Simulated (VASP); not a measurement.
## MnSn2: single point with PBEsol

Crystal: MnSn2.

```xyz
6
Lattice="-3.2187 3.2187 2.6349 3.2187 -3.2187 2.6349 3.2187 3.2187 -2.6349" Properties=species:S:1:pos:R:3 pbc="T T T"
Mn    0.0000    0.0000    3.9524
Mn    0.0000    0.0000    1.3175
Sn    4.2745    1.0558    0.0000
Sn    2.1629    1.0558    2.6349
Sn   -1.0558    2.1629    2.6349
Sn    1.0558    2.1629    0.0000
```

```yaml
Program: VASP 6.6.1
Task: single point
Functional: PBEsol
Potentials_or_basis: VASP PAW PBE potentials, release 64 (Mn_pv, Sn_d)
Cutoff: 520 eV
k_mesh: 8 × 8 × 8
Occupations: gaussian, width 0.1 eV
Spin: collinear spin, ferromagnetic start
Starting_moments: "[2.44, 2.44, 0.0, 0.0, 0.0, 0.0] μB"
```

```json
{"Pressure": "3.2 GPa", "Band gap on the k mesh": "zero (filled and empty bands overlap)", "Net moment": "4.00 μB per cell", "Site moments": "Mn +2.15; Sn -0.08 μB", "Valence electrons inside the program's atomic spheres": "Mn 11.78; Sn 12.39"}
```

Levels at points of the mesh, in eV from the Fermi level:
Spin up:
```tsv
k point	band 41	band 42	band 43	band 44	band 45	band 46
(0.00, 0.00, 0.00)	-1.39	-0.98	-0.72	-0.72	0.38	0.48
(0.50, 0.00, 0.00)	-0.95	-0.95	0.21	0.21	2.15	2.15
(0.50, 0.50, 0.00)	-1.30	-0.82	-0.72	0.69	1.25	1.40
(0.50, 0.50, 0.50)	-0.81	0.44	0.67	1.79	2.69	2.69
```
Spin down:
```tsv
k point	band 37	band 38	band 39	band 40	band 41	band 42
(0.00, 0.00, 0.00)	-2.03	-1.68	-1.12	-0.82	0.19	0.40
(0.50, 0.00, 0.00)	-0.66	-0.66	0.29	0.29	0.87	0.87
(0.50, 0.50, 0.00)	-1.88	-0.97	-0.12	-0.09	0.35	1.42
(0.50, 0.50, 0.50)	-0.53	0.12	0.47	0.81	1.41	1.41
```

Wall time 5.7 min on 4 MPI ranks on AMD EPYC 9755 128-Core Processor (shared host), peak memory 0.59 GiB a rank.

Caveat: the cell stands under pressure; the PAW data sets were made with another functional, which shifts forces and pressure a little; spin-orbit coupling is left out, which moves the levels of the heavy elements.
